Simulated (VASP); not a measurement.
## SiSe4: single point with PBE

The system is SiSe4.

```xyz
5
Lattice="3.9483 -4.1460 0.0000 3.9483 4.1460 0.0000 0.0000 0.0000 3.5454" Properties=species:S:1:pos:R:3 pbc="T T T"
Si    0.0000    0.0000    0.0000
Se    3.9483   -2.5755    1.7727
Se    3.9483    2.5755    1.7727
Se    2.2521    0.0000    0.0000
Se    5.6445    0.0000    0.0000
```

The cell was generated, and may not be a known phase.

- Program: VASP 6.6.1
- Task: single point
- Functional: PBE
- Potentials or basis: VASP PAW PBE potentials, release 64 (Si, Se)
- Cutoff: 520 eV
- k mesh: 4 × 4 × 6
- Occupations: gaussian, width 0.1 eV
- Spin: no spin polarisation
- Dipole correction: no
- Further INCAR settings: ALGO = Normal; EDIFF = 1e-06; NBANDS = 22

```json
{
 "Pressure": "4.7 GPa",
 "Largest force": "1.702 eV/Å",
 "Band gap on the k mesh": "zero (bands 14 and 15 overlap by 1.73 eV)"
}
```

Forces on the atoms (eV/Å):
```
Si   0.000  0.000  0.000
Se   0.000  1.702  0.000
Se   0.000 -1.702  0.000
Se   1.098  0.000  0.000
Se  -1.098  0.000  0.000
```

Stress tensor (GPa, compression positive):
```
7.40 0.00 0.00
0.00 4.76 0.00
0.00 0.00 2.08
```

Levels at points of the mesh, in eV from the Fermi level:
```csv
k point,band 10,band 11,band 12,band 13,band 14,band 15,band 16,band 17,band 18,band 19
"(0.00, 0.00, 0.00)",-1.39,-0.94,0.18,0.62,0.96,0.99,1.33,1.46,3.59,5.35
"(0.50, 0.00, 0.00)",-1.77,-1.69,-1.13,0.02,0.66,0.79,0.94,2.80,3.98,5.74
"(0.50, 0.50, 0.00)",-1.99,-1.47,-1.22,-1.09,-0.16,0.01,0.41,2.26,4.57,6.35
"(0.00, 0.00, 0.50)",-2.60,-2.42,-1.96,-1.90,-0.82,-0.77,-0.37,2.79,6.68,7.42
"(0.50, 0.00, 0.50)",-2.33,-2.13,-1.18,-0.62,-0.27,-0.27,0.46,3.35,5.37,5.90
"(0.50, 0.50, 0.50)",-1.24,-0.98,-0.66,-0.55,-0.47,-0.27,0.66,1.86,5.46,5.89
```

Run time: 62 s on 1 thread of Oxide Virtual Turin-like Processor, with other jobs on the host, peak memory 0.23 GiB.

Caveat: the stress differs along the axes, from 2 to 7 GPa; forces of over 1 eV/Å act on the atoms, so gaps and moduli don't describe the material at rest.
